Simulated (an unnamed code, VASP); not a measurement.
# Two plane-wave programs on CuO

```xyz
4
Lattice="2.0933 2.0933 0.0000 -2.0933 2.0933 0.0000 0.0000 0.0000 4.1865" Properties=species:S:1:pos:R:3 pbc="T T T"
Cu    0.0000    0.0000    0.0000
Cu    0.0000    2.0933    2.0933
O     0.0000    0.0000    2.0933
O     0.0000    2.0933    0.0000
```

Alike in both runs: task single point; functional PBE; k mesh 6 × 6 × 4; occupations gaussian, width 0.0337 eV; collinear spin; Hubbard terms Cu d U = 2.74 eV.

|  | VASP | unnamed code |
| --- | --- | --- |
| version | VASP 6.6.1 | unnamed code |
| potentials or method | VASP PAW PBE potentials, release 64 (Cu_sv_GW, O) | PAW plane waves |
| plane-wave cutoff (eV) | 820 | 420 |
| valence electrons in the cell | 50 | 50 |

VASP gave:

* gap on the k mesh at the Fermi level (eV): none
* pressure (GPa): 7.7
* traceless stress, the component that is largest in VASP (GPa): -1.22
* net moment per atom (μB): 0.44
* size of the moment on the site where the two differ most (μB): 0.56

Q: Which values does the unnamed code return?

A: gap on the k mesh at the Fermi level (eV): none; pressure (GPa): 10.0; traceless stress, the component that is largest in VASP (GPa): -2.05; net moment per atom (μB): 0.32; size of the moment on the site where the two differ most (μB): 0.39.

The net moments are unlike, so the other rows may belong to different states. Site moments also hang on the region over which each program counts them. The programs project onto different local orbitals, so the same U acts differently, and such runs can settle in different states. A gap of «none» marks a metal or a gap that the smearing closes. The unnamed code's warnings: filled band counts differ across k points, no starting moments.

The k mesh is coarse, so the values compare programs but aren't converged.

Cost of the runs:

- unnamed code: 5.8 s of wall time on 1 thread of an Intel Xeon Platinum 8559C (Emerald Rapids), started by `dft run input.yaml --threads 1 --pin off --max-ram 2560MiB --backend cpu --events-out ev --progress --plain --runs-dir out`.

Each time is that of a single run on a shared host, so it is rough. A time includes anything else that the run computed. The unnamed code was a development build. These times show the scale of the cost.
